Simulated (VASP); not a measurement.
# Al (P6_3/mmc) in VASP: notebook

The runs below take Al through single point, with r2SCAN.

Program: VASP 6.6.1. These are calculated values, not measurements. Logs are shortened: lines on timing, memory, paths and dates and some standing lists are left out, and cuts for length are marked.

### 1 The cell of the first run

Symmetry: P6_3/mmc, No. 194, hexagonal system. Conventional cell: a = 2.979 Å, b = 2.979 Å, c = 8.311 Å, α = 90.00°, β = 90.00°, γ = 120.00°. Al (site symmetry -3m) has 12 Al at 2.70 to 2.98 Å within 3.6 Å. Within 3.6 Å of Al (site symmetry -6m2) lie 12 Al at 2.70 to 2.98 Å.

This isn't the form of Al at room conditions, which is fcc.

### 2 Single point, r2SCAN

The input, POSCAR:

```
Al
1.0
    2.9793018057      0.0000000000      0.0000000000
   -1.4896509029      2.5801510492      0.0000000000
    0.0000000000      0.0000000000      8.3110043492
Al
4
Direct
    0.0000000000      0.0000000000      0.0000000000
    0.3333333333      0.6666666667      0.2500000000
    0.0000000000      0.0000000000      0.5000000000
    0.6666666667      0.3333333333      0.7500000000
```

The input, INCAR.step1:

```
SYSTEM = Al
  ALGO = Normal
  EDIFF = 1E-4
  ENCUT = 520
  GGA = PE
  ISMEAR = 0
  LASPH = .TRUE.
  LCHARG = .FALSE.
  LREAL = .FALSE.
  LWAVE = .TRUE.
  NBANDS = 14
  NELM = 60
  PREC = Accurate
  SIGMA = 0.15
```

The input, INCAR.step2:

```
SYSTEM = Al
  ALGO = Normal
  EDIFF = 1E-7
  ENCUT = 520
  ISIF = 2
  ISMEAR = 0
  ISTART = 1
  LASPH = .TRUE.
  LCHARG = .FALSE.
  LMIXTAU = .TRUE.
  LREAL = .FALSE.
  LWAVE = .FALSE.
  METAGGA = R2SCAN
  NBANDS = 14
  NELM = 60
  PREC = Accurate
  SIGMA = 0.15
```

The input, KPOINTS:

```
k-points
0
G
  24 24 6
  0 0 0
```

Potentials or basis: VASP PAW PBE potentials, release 64 (Al).

Command:

```console
$ cat potpaw_PBE.64/Al/POTCAR > POTCAR
$ cp INCAR.step1 INCAR
$ mpirun -np 1 vasp_std > vasp.out
$ cp INCAR.step2 INCAR
$ mpirun -np 1 vasp_std > vasp.out
```

OUTCAR:

```text
SYSTEM = Al
   EDIFF = 1E-7
   ENCUT = 520
   ISIF = 2
   ISMEAR = 0
   ISTART = 1
   LASPH = .TRUE.
   LREAL = .FALSE.
   METAGGA = R2SCAN
   NELM = 60
   PREC = Accurate

 ion  position               nearest neighbor table
   1  0.000  0.000  0.000-   2 2.70   4 2.70   2 2.70   4 2.70   4 2.70   2 2.70
   2  0.333  0.667  0.250-   1 2.70   3 2.70   1 2.70   3 2.70   1 2.70   3 2.70
   3  0.000  0.000  0.500-   2 2.70   4 2.70   2 2.70   4 2.70   4 2.70   2 2.70
   4  0.667  0.333  0.750-   1 2.70   3 2.70   1 2.70   3 2.70   1 2.70   3 2.70

  LATTYP: Found a hexagonal cell.
 ALAT       =     2.9793018057
 C/A-ratio  =     2.7895812144

  Lattice vectors:

 A1 = (   2.9793018057,   0.0000000000,   0.0000000000)
 A2 = (  -1.4896509029,   2.5801510492,   0.0000000000)
 A3 = (   0.0000000000,   0.0000000000,   8.3110043492)

Analysis of symmetry for initial positions (statically):
=====================================================================
 Subroutine PRICEL returns:
 Original cell was already a primitive cell.

 Routine SETGRP: Setting up the symmetry group for a
 hexagonal supercell.

 Subroutine GETGRP returns: Found 24 space group operations
 (whereof 12 operations were pure point group operations)
 out of a pool of 24 trial point group operations.

The static configuration has the point symmetry D_3d.
 The point group associated with its full space group is D_6h.

Analysis of symmetry for dynamics (positions and initial velocities):
=====================================================================
 Subroutine PRICEL returns:
 Original cell was already a primitive cell.

 Routine SETGRP: Setting up the symmetry group for a
 hexagonal supercell.

 Subroutine GETGRP returns: Found 24 space group operations
 (whereof 12 operations were pure point group operations)
 out of a pool of 24 trial point group operations.

The dynamic configuration has the point symmetry D_3d.
 The point group associated with its full space group is D_6h.

 Subroutine INISYM returns: Found 24 space group operations
 (whereof 12 operations are pure point group operations),
 and found     1 'primitive' translations

----------------------------------------------------------------------------------------

                                     Primitive cell

  volume of cell :      63.8871

[... 104 lines left out ...]
   NUPDOWN=      -1.0000    fix difference up-down
   EMIN   =  10.00;   EMAX   =-10.00  energy-range for DOS
   EFERMI =   0.00;   METHOD = LEGACY
   ISMEAR =     0;   SIGMA  =   0.15  broadening in eV -4-tet -1-fermi 0-gaus
   EFERMI_NEDOS =   21; number of points for ismear=-14 and -15
   IALGO  =     38    algorithm
   IMIX   =      4    mixing-type and parameters
     AMIX     =   0.40;   BMIX     =  1.00
     AMIX_MAG =   1.60;   BMIX_MAG =  1.00
  volume/ion in A,a.u.               =      15.97       107.78
  Fermi-wavevector in a.u.,A,eV,Ry     =   0.937557  1.771725 11.959692  0.879013
  Thomas-Fermi vector in A             =   2.064680
   LORBIT       =      0    0 simple, 1 ext, 2 COOP (PROOUT), +10 PAW based schemes
   METAGGA = R2SCAN    functional components
   LHFCALC =     F    Hartree Fock is set to
   AEXX    =    0.0000 exact exchange contribution
   IVDW    =     0    specifies the selected vdW correction
   LEPSILON=     F    determine dielectric tensor
   LRPA    =     F    only Hartree local field effects (RPA)
 non-spin polarized calculation
 Gauss-broadening in eV      SIGMA  =   0.15
  energy-cutoff  :      520.00
  volume of cell :       63.89
 maximum number of plane-waves:      1759
 NGX is ok and might be reduce to    24

 number of electron      12.0000000 magnetization

 Free energy of the ion-electron system (eV)
  ---------------------------------------------------
  ext. energy  EPLUGINS =         0.00000000
  ---------------------------------------------------
  free energy    TOTEN  =       -26.58037562 eV

  energy without entropy =      -26.56526255  energy(sigma->0) =      -26.57281909

 E-fermi :   8.3308     XC(G=0): -11.0255

 val. band max:        8.3295953229   @ k =   0.3750   0.0833   0.0000
 cond. band min:       8.3433050633   @ k =   0.2917   0.0417   0.0000
 fundamental gap:      0.0137097404
 Fermi energy:         8.3307779164

 k-point     1 :       0.0000    0.0000    0.0000
  band No.  band energies     occupation
      1      -3.7345      2.00000
      2      -1.4840      2.00000
      3      -1.4771      2.00000
      4       4.3935      2.00000
      5       5.9006      2.00000
      6      15.4322      0.00000
      7      15.5384      0.00000
      8      17.4270      0.00000
      9      17.4270      0.00000
     10      17.7983      0.00000
     11      17.7983      0.00000
     12      19.1361      0.00000
     13      19.1361      0.00000
     14      19.4684      0.00000
[... 377 lines left out ...]
      1       1.6108      2.00000
      2       2.5687      2.00000
      3       3.6219      2.00000
      4       3.7200      2.00000
      5       4.8157      2.00000
      6       4.9363      2.00000
      7       9.3596      0.00000
      8      10.3640      0.00000
      9      10.8686      0.00000
     10      11.5648      0.00000
     11      12.5145      0.00000
     12      13.8318      0.00000
     13      13.9563      0.00000
     14      15.3476      0.00000

 [... further k-points ...]

------------------------ aborting loop because EDIFF is reached ----------------------------------------

  FORCE on cell =-STRESS in cart. coord.  units (eV):
  Direction    XX          YY          ZZ          XY          YZ          ZX
  --------------------------------------------------------------------------------------
  -------------------------------------------------------------------------------------
  Total       -0.8127704     -0.8127704      4.6203748      0.0000000      0.0000000     -0.0000000
  in kB      -20.3828690    -20.3828690    115.8709705      0.0000000      0.0000000     -0.0000000
  external PRESSURE =      25.0350775 kB  Pullay stress =       0.0000000 kB

 VOLUME and BASIS-vectors are now :
 -----------------------------------------------------------------------------
  energy-cutoff  :      520.00
  volume of cell :       63.89
      direct lattice vectors                 reciprocal lattice vectors
     2.979301806  0.000000000  0.000000000     0.335649110  0.193787104  0.000000000
    -1.489650903  2.580151049  0.000000000     0.000000000  0.387574208  0.000000000
     0.000000000  0.000000000  8.311004349     0.000000000  0.000000000  0.120322401

 POSITION                                       TOTAL-FORCE (eV/Angst)
 -----------------------------------------------------------------------------------
      0.00000      0.00000      0.00000         0.000000      0.000000      0.000000
     -0.00000      1.72010      2.07775        -0.000000      0.000000     -0.000000
      0.00000      0.00000      4.15550         0.000000      0.000000      0.000000
      1.48965      0.86005      6.23325         0.000000     -0.000000      0.000000
 -----------------------------------------------------------------------------------
    total drift:                               -0.000000      0.000000      0.000000

  FREE ENERGIE OF THE ION-ELECTRON SYSTEM (eV)
  ---------------------------------------------------
  free  energy   TOTEN  =       -26.5803756250 eV

  energy  without entropy=      -26.5652625496  energy(sigma->0) =      -26.57281909
```

OUTCAR.step1:

```text
SYSTEM = Al
   EDIFF = 1E-4
   ENCUT = 520
   GGA = PE
   ISMEAR = 0
   LASPH = .TRUE.
   LREAL = .FALSE.
   NELM = 60
[... 638 lines left out ...]
     -0.00000      1.72010      2.07775        -0.000000     -0.000000     -0.000000
      0.00000      0.00000      4.15550         0.000000      0.000000      0.000000
      1.48965      0.86005      6.23325         0.000000      0.000000      0.000000
 -----------------------------------------------------------------------------------
    total drift:                               -0.000000      0.000000      0.000000

  FREE ENERGIE OF THE ION-ELECTRON SYSTEM (eV)
  ---------------------------------------------------
  free  energy   TOTEN  =       -14.6422327726 eV

  energy  without entropy=      -14.6247606302  energy(sigma->0) =      -14.63349670
```

OSZICAR.step1:

```text
N       E                     dE             d eps       ncg     rms          rms(c)
DAV:   1     0.689024518050E+01    0.68902E+01   -0.41434E+03  6848   0.659E+02
DAV:   2    -0.140507342799E+02   -0.20941E+02   -0.19273E+02  9014   0.904E+01
DAV:   3    -0.147304076694E+02   -0.67967E+00   -0.67304E+00  8956   0.132E+01
DAV:   4    -0.147350563048E+02   -0.46486E-02   -0.46480E-02  8108   0.138E+00
DAV:   5    -0.147351118563E+02   -0.55552E-04   -0.55551E-04  8952   0.153E-01    0.278E+00
DAV:   6    -0.146811104339E+02    0.54001E-01   -0.43891E-03  7942   0.387E-01    0.162E+00
DAV:   7    -0.146425858627E+02    0.38525E-01   -0.12135E-02  7594   0.596E-01    0.221E-01
DAV:   8    -0.146422404278E+02    0.34543E-03   -0.24941E-04  8954   0.842E-02    0.471E-02
DAV:   9    -0.146422327726E+02    0.76553E-05   -0.59851E-06  4466   0.133E-02
   1 F= -.14642233E+02 E0= -.14633497E+02  d E =-.174721E-01
```

It took 17 min on 1 thread of Intel Xeon 8259CL, shared host; peak memory 0.3 GiB.

What came out:

| Item | Value |
| --- | --- |
| Free energy | -26.5804 eV |
| Pressure | 2.5 GPa |
| Band gap on the k mesh | zero (bands 6 and 7 overlap by 9.53 eV) |

Levels at points of the mesh, in eV from the Fermi level:
```
           k point  band 2  band 3  band 4  band 5  band 6  band 7  band 8  band 9  band 10  band 11
(0.00, 0.00, 0.00)   -9.81   -9.81   -3.94   -2.43    7.10    7.21    9.10    9.10     9.47     9.47
(0.50, 0.00, 0.00)   -6.19   -4.55   -4.39   -3.81   -3.63    1.25    1.74    3.04     3.15     4.21
(0.00, 0.00, 0.50)  -11.50   -7.06   -7.06    1.64    1.64    9.50    9.50    9.50     9.50    10.08
(0.50, 0.00, 0.50)   -5.83   -5.66   -5.66   -1.80   -1.80   -0.99   -0.99    4.69     4.69     5.44
```

Caveat: the stress differs along the axes, from -2 to 12 GPa; the PAW data sets were made with another functional, which shifts forces and pressure a little.

### 3 Single point, r2SCAN

The input, POSCAR:

```
Al
1.0
    2.6557899699      0.0000000000      0.0000000000
   -1.3278949850      2.2999815811      0.0000000000
    0.0000000000      0.0000000000     10.4591178488
Al
4
Direct
    0.0000000000      0.0000000000      0.0000000000
    0.3333333333      0.6666666667      0.2500000000
    0.0000000000      0.0000000000      0.5000000000
    0.6666666667      0.3333333333      0.7500000000
```

The input, INCAR.step1:

```
ALGO = Normal
EDIFF = 1E-4
ENCUT = 520
GGA = PE
ISMEAR = 0
LASPH = True
LCHARG = False
LREAL = False
LWAVE = True
NBANDS = 14
NELM = 60
PREC = Accurate
SIGMA = 0.15
```

The input, INCAR.step2:

```
ALGO = Normal
EDIFF = 1E-6
ENCUT = 520
ISIF = 2
ISMEAR = 0
ISTART = 1
LASPH = True
LCHARG = False
LMIXTAU = True
LREAL = False
LWAVE = False
METAGGA = R2SCAN
NBANDS = 14
NELM = 60
PREC = Accurate
SIGMA = 0.15
```

The input, KPOINTS:

```
k-points
0
Gamma
  24 24 6
```

Potentials or basis: VASP PAW PBE potentials, release 64 (Al).

Command:

```console
$ cat potpaw_PBE.64/Al/POTCAR > POTCAR
$ cp INCAR.step1 INCAR
$ mpirun -np 1 vasp_std > vasp.out
$ cp INCAR.step2 INCAR
$ mpirun -np 1 vasp_std > vasp.out
```

Wall time 17 min (1 thread of Intel Xeon 8259CL, shared host); peak memory 0.29 GiB.

Results (log left out):

```yaml
Free_energy: -26.4562 eV
Pressure: 4.4 GPa
Band_gap_on_the_k_mesh: zero (bands 6 and 7 overlap by 3.66 eV)
```

Stress tensor (GPa, compression positive):
```
10.65  0.00  0.00
 0.00 10.65  0.00
 0.00  0.00 -8.24
```

Levels at points of the mesh, in eV from the Fermi level:
| k point | band 2 | band 3 | band 4 | band 5 | band 6 | band 7 | band 8 | band 9 | band 10 | band 11 |
| --- | --- | --- | --- | --- | --- | --- | --- | --- | --- | --- |
| (0.00, 0.00, 0.00) | -10.58 | -10.58 | -6.80 | -5.90 | 0.46 | 0.47 | 9.29 | 9.68 | 14.47 | 14.47 |
| (0.50, 0.00, 0.00) | -4.80 | -4.00 | -3.82 | -2.94 | -2.76 | 0.14 | 0.70 | 1.04 | 1.33 | 7.03 |
| (0.00, 0.00, 0.50) | -11.65 | -8.83 | -8.83 | -3.22 | -3.22 | 4.73 | 4.73 | 14.34 | 14.34 | 14.62 |
| (0.50, 0.00, 0.50) | -4.72 | -4.34 | -4.34 | -1.95 | -1.95 | -1.18 | -1.18 | 3.55 | 3.55 | 3.95 |

Caveat: the stress differs along the axes, from -8 to 11 GPa; the PAW data sets were made with another functional, which shifts forces and pressure a little.

### 4 Single point, r2SCAN

The input, POSCAR:

```
Al
1.0
    2.9017380145      0.0000000000      0.0000000000
   -1.4508690073      2.5129788357      0.0000000000
    0.0000000000      0.0000000000      8.7612507600
Al
4
Direct
    0.0000000000      0.0000000000      0.0000000000
    0.3333333333      0.6666666667      0.2500000000
    0.0000000000      0.0000000000      0.5000000000
    0.6666666667      0.3333333333      0.7500000000
```

The input, INCAR.step1:

```
SYSTEM = Al
PREC = Accurate
ENCUT = 520
ISMEAR = 0
SIGMA = 0.15
LREAL = .FALSE.
LASPH = .TRUE.
NELM = 100
NBANDS = 14
GGA = PE
ALGO = Normal
EDIFF = 1E-4
LWAVE = .TRUE.
LCHARG = .FALSE.
```

The input, INCAR.step2:

```
SYSTEM = Al
PREC = Accurate
ENCUT = 520
EDIFF = 1E-7
ISMEAR = 0
SIGMA = 0.15
LREAL = .FALSE.
LASPH = .TRUE.
NELM = 100
ALGO = Normal
ISIF = 2
LWAVE = .FALSE.
LCHARG = .TRUE.
METAGGA = R2SCAN
LMIXTAU = .TRUE.
LELF = .TRUE.
LVHAR = .TRUE.
NBANDS = 14
ISTART = 1
```

The input, KPOINTS:

```
regular mesh
0
G
  24 24 6
  0 0 0
```

Command:

```console
$ cat potpaw_PBE.64/Al/POTCAR > POTCAR
$ cp INCAR.step1 INCAR
$ mpirun -np 1 vasp_std > vasp.out
$ cp INCAR.step2 INCAR
$ mpirun -np 1 vasp_std > vasp.out
```

Wall time 15 min (1 thread of Intel Xeon 8259CL, shared host); peak memory 0.31 GiB.

It converged, with:

```
Free energy            : -26.8112 eV
Pressure               : 0.4 GPa
Band gap on the k mesh : zero (bands 6 and 7 overlap by 7.41 eV)
```

Stress tensor (GPa, compression positive):
```
-2.11  0.00  0.00
 0.00 -2.11  0.00
 0.00  0.00  5.50
```

Levels at points of the mesh, in eV from the Fermi level:
```tsv
k point	band 2	band 3	band 4	band 5	band 6	band 7	band 8	band 9	band 10	band 11
(0.00, 0.00, 0.00)	-10.05	-10.05	-4.61	-3.54	5.36	5.38	10.36	10.36	10.61	10.61
(0.50, 0.00, 0.00)	-5.95	-4.45	-4.37	-3.68	-3.58	0.95	1.41	2.30	2.49	5.15
(0.00, 0.00, 0.50)	-11.57	-7.56	-7.56	0.28	0.28	10.74	10.74	10.74	10.74	10.92
(0.50, 0.00, 0.50)	-5.57	-5.47	-5.47	-1.94	-1.94	-1.18	-1.18	5.36	5.36	5.59
```

Caveat: the stress differs along the axes, from -2 to 6 GPa; the PAW data sets were made with another functional, which shifts forces and pressure a little.

### 5 The runs side by side

```csv
cell,gap on the mesh (eV),pressure (GPa)
"a = 2.979, b = 2.979, c = 8.311 Å, angles 90.0, 90.0, 120.0°, 4 atoms",none,2.5
"a = 2.656, b = 2.656, c = 10.459 Å, angles 90.0, 90.0, 120.0°, 4 atoms",none,4.4
"a = 2.902, b = 2.902, c = 8.761 Å, angles 90.0, 90.0, 120.0°, 4 atoms",none,0.4
```

Alike in all rows: task single point; level r2SCAN; potentials or basis VASP PAW PBE potentials, release 64 (Al); no spin polarisation; k mesh 24 × 24 × 6; cutoff (eV) 520; smearing gaussian 0.15 eV.

Caveats: the PAW data sets were made with another functional, which shifts forces and pressure a little; the stress differs along the axes, from -2 to 12 GPa (at least some runs); the stress differs along the axes, from -8 to 11 GPa (at least some runs); the stress differs along the axes, from -2 to 6 GPa (at least some runs).

Absolute energies hang on the potentials; compare differences alone.
